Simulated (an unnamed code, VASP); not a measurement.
# Two plane-wave programs on CdAgBr3

```
Cd Ag Br
1.0
     3.68505    2.12757    3.00883
    -3.68505    2.12757    3.00883
     0.00000   -4.25513    3.00883
Cd Ag Br
1 1 3
Direct
  0.47421 0.47421 0.47421
  0.97421 0.97421 0.97421
  0.00000 0.50000 0.00000
  0.50000 0.00000 0.00000
  0.00000 0.00000 0.50000
```

Alike in both runs: task relaxation of cell and atoms; functional PBE; k mesh 4 × 4 × 4; occupations gaussian, width 0.1 eV; no spin polarisation.

|  | VASP | unnamed code |
| --- | --- | --- |
| version | VASP 6.6.1 | unnamed code |
| potentials or method | VASP PAW PBE potentials, release 64 (Cd, Ag, Br), cutoff 600 eV | scalar-relativistic, plane waves, PAW |
| valence electrons in the cell | 44 | 60 |

VASP gave:

```
gap on the k mesh at the Fermi level, each at its own relaxed structure (eV) : 1.12
relaxed volume (Å³/atom)                                                     : 44.49
relaxed length of the cell vector where the two differ most in proportion (Å)              : 6.064
```

Problem. What did the unnamed code give for the same quantities?

Solution. gap on the k mesh at the Fermi level, each at its own relaxed structure (eV): 1.14; relaxed volume (Å³/atom): 44.78; relaxed length of the cell vector where the two differ most in proportion (Å): 6.083.

VASP's potentials hold 44 valence electrons a cell and the unnamed code's 60, so a difference there can come from the potentials and not from the codes.

Noted on VASP's run: the volume moved by over 15 %.

Run times:

|  | VASP | unnamed code |
| --- | --- | --- |
| wall time | not given | 99 s |
| run on | 1 core | 1 thread |
| processor | virtual AMD Turin | Arm Neoverse V2 |
| launch command | `mpirun -np 1 vasp_std > vasp.out` | `dft run input.yaml --threads 1 --pin off --max-ram 2560MiB --backend cpu --events-out ev --progress --plain --runs-dir out` |

Each run was timed once on a host shared with other jobs, which can slow it. The unnamed code's time covers its whole relaxation, of 15 steps. The unnamed code was a development build. These times show the scale of the cost.
